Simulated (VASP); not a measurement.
Input of a VASP 6.6.1 run:

File INCAR:

```
PREC = Accurate ; ENCUT = 520
EDIFF = 1E-6 ; ISMEAR = 0
SIGMA = 0.1 ; LREAL = F
LASPH = T ; NELM = 150
ALGO = Fast ; ISIF = 2
LWAVE = F ; LCHARG = T
ISPIN = 2 ; MAGMOM = 0 4 4 4 4 0 0 0 0 0 0 0 0
LORBIT = 11 ; LMAXMIX = 4
GGA = B5 ; ALDAX = 1.0
AGGAX = 1.0 ; AGGAC = 1.0
ALDAC = 0.0 ; LVHAR = T
NBANDS = 60 ; KPAR = 4
```

KPOINTS

```
regular mesh
0
Gamma
  8 8 8
```

File POSCAR:

```
YMn4Al8
1.0
   -4.4289753032      4.4289753032      2.6225455869
    4.4289753032     -4.4289753032      2.6225455869
    4.4289753032      4.4289753032     -2.6225455869
Y Mn Al
1 4 8
Direct
    0.0000000000      0.0000000000      0.0000000000
    0.5000000000      0.5000000000      0.5000000000
    0.5000000000      0.0000000000      0.0000000000
    0.0000000000      0.5000000000      0.0000000000
    0.0000000000      0.0000000000      0.5000000000
    0.0000000000      0.3345656263      0.3345656263
    0.3345656263      0.0000000000      0.3345656263
    0.6654343737      0.0000000000      0.6654343737
    0.0000000000      0.6654343737      0.6654343737
    0.5000000000      0.2722941659      0.7722941659
    0.2722941659      0.5000000000      0.7722941659
    0.7277058341      0.5000000000      0.2277058341
    0.5000000000      0.7277058341      0.2277058341
```

Potentials or basis: VASP PAW PBE potentials, release 64 (Y_sv, Mn_pv, Al).

Run with:

```sh
$ cat potpaw_PBE.64/Y_sv/POTCAR potpaw_PBE.64/Mn_pv/POTCAR potpaw_PBE.64/Al/POTCAR > POTCAR
$ mpirun -np 4 vasp_std > vasp.out
```

(1) What does it give for the pressure?

(2) Predict the largest force.

(3) Predict the site moments.

(4) What does it give for the net moment?

Answers

(1) 0.2 GPa.

(2) 0.004 eV/Å.

(3) Y -0.10; Mn +2.07; Al -0.03, -0.04 (each value once) μB.

(4) 7.94 μB per cell.

Caveat: the PAW data sets were made with another functional, which shifts forces and pressure a little.

Run time: the BLYP single point behind this (13 atoms in its input) took 12 min of wall time on 4 MPI ranks of Intel Xeon 6975P-C (Granite Rapids). The host was shared with other jobs.
